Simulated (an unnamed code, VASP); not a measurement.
# TiAl2: VASP beside the unnamed code

Contents of POSCAR:

```
TiAl2
1.0
    1.9867915778     -5.9691929361      0.0021354797
    2.0411216255      5.9869778689      0.0550771964
    0.0582589234      0.0176473848      4.1238670175
Ti Al
2 4
Direct
    0.6530810729      0.3572978994      0.0026407882
    0.3501598926      0.6465156491      0.0070038384
    0.0092213345      0.0099272757      0.0186379063
    0.8202782781      0.1715917735      0.5079580568
    0.1578646697      0.8280382120      0.5059967050
    0.4933251039      0.4923950543      0.4865820119
```

File INCAR.step1:

```
  PREC = Accurate
  ENCUT = 520
  ISMEAR = 0
  SIGMA = 0.1
  LREAL = False
  LASPH = True
  NELM = 80
  NBANDS = 27
  GGA = PE
  ALGO = Normal
  EDIFF = 1E-4
  LWAVE = True
  LCHARG = False
```

Contents of INCAR.step2:

```
  PREC = Accurate
  ENCUT = 520
  EDIFF = 1E-7
  ISMEAR = 0
  SIGMA = 0.1
  LREAL = False
  LASPH = True
  NELM = 80
  ALGO = Normal
  ISIF = 2
  LWAVE = False
  LCHARG = False
  METAGGA = R2SCAN
  LMIXTAU = True
  NBANDS = 27
  ISTART = 1
```

Contents of KPOINTS:

```
regular mesh
0
Gamma
  8 8 8
```

Input for the unnamed code:

```yaml
crystal:
  lattice:
    - [1.9867915778, -5.9691929361, 0.0021354797]
    - [2.0411216255, 5.9869778689, 0.0550771964]
    - [0.0582589234, 0.0176473848, 4.1238670175]
  atoms:
    - { symbol: Ti, position: [0.6530810729, 0.3572978994, 0.0026407882] }
    - { symbol: Ti, position: [0.3501598926, 0.6465156491, 0.0070038384] }
    - { symbol: Al, position: [0.0092213345, 0.0099272757, 0.0186379063] }
    - { symbol: Al, position: [0.8202782781, 0.1715917735, 0.5079580568] }
    - { symbol: Al, position: [0.1578646697, 0.828038212, 0.505996705] }
    - { symbol: Al, position: [0.4933251039, 0.4923950543, 0.4865820119] }
basis:
  ecutwfc: 600
kpoints:
  mp_grid: { grid: [8, 8, 8] }
hamiltonian:
  xc: r2scan
scf:
  occupations: { method: gaussian, width: 0.1 }
output:
  forces: true
  stress: true
  eigenvalues: true
```

Change from the starting cell: ecut displaced: 600 eV.

Alike in both runs: task single point; functional r2SCAN; k mesh 8 × 8 × 8; occupations gaussian, width 0.1 eV; no spin polarisation.

|  | VASP | unnamed code |
| --- | --- | --- |
| version | VASP 6.6.1 | unnamed code |
| potentials or method | VASP PAW PBE potentials, release 64 (Ti_sv, Al) | scalar-relativistic, plane waves, PAW |
| plane-wave cutoff (eV) | 520 | 600 |
| valence electrons in the cell | 36 | 36 |

VASP gave:

```
gap on the k mesh at the Fermi level (eV)                     : none
pressure (GPa)                                                : -4.2
traceless stress, the component that is largest in VASP (GPa) : 4.26
rms of the force components (eV/Å)                            : 0.513
```

Problem. Estimate the unnamed code's values.

Solution. gap on the k mesh at the Fermi level (eV): none; pressure (GPa): -4.2; traceless stress, the component that is largest in VASP (GPa): 4.25; rms of the force components (eV/Å): 0.511.

VASP's potentials were made for PBE, not for r2SCAN. Atom by atom the forces differ by 0.003 eV/Å (rms over components). A gap of «none» marks a metal or a gap that the smearing closes.

Time and hardware:

|  | VASP | unnamed code |
| --- | --- | --- |
| wall time | not given | 155 s |
| run on | 1 core | 1 thread |
| processor | virtual AMD Turin | Arm Neoverse V1 |
| launch command | `mpirun -np 1 vasp_std > vasp.out` | `dft run input.yaml --threads 1 --pin off --max-ram 2560MiB --backend cpu --events-out ev --progress --plain --runs-dir out` |

Each time is that of a single run on a host shared with other jobs, which can slow it. A run may also have computed things that aren't shown. The unnamed code was a development build. These times show the scale of the cost.
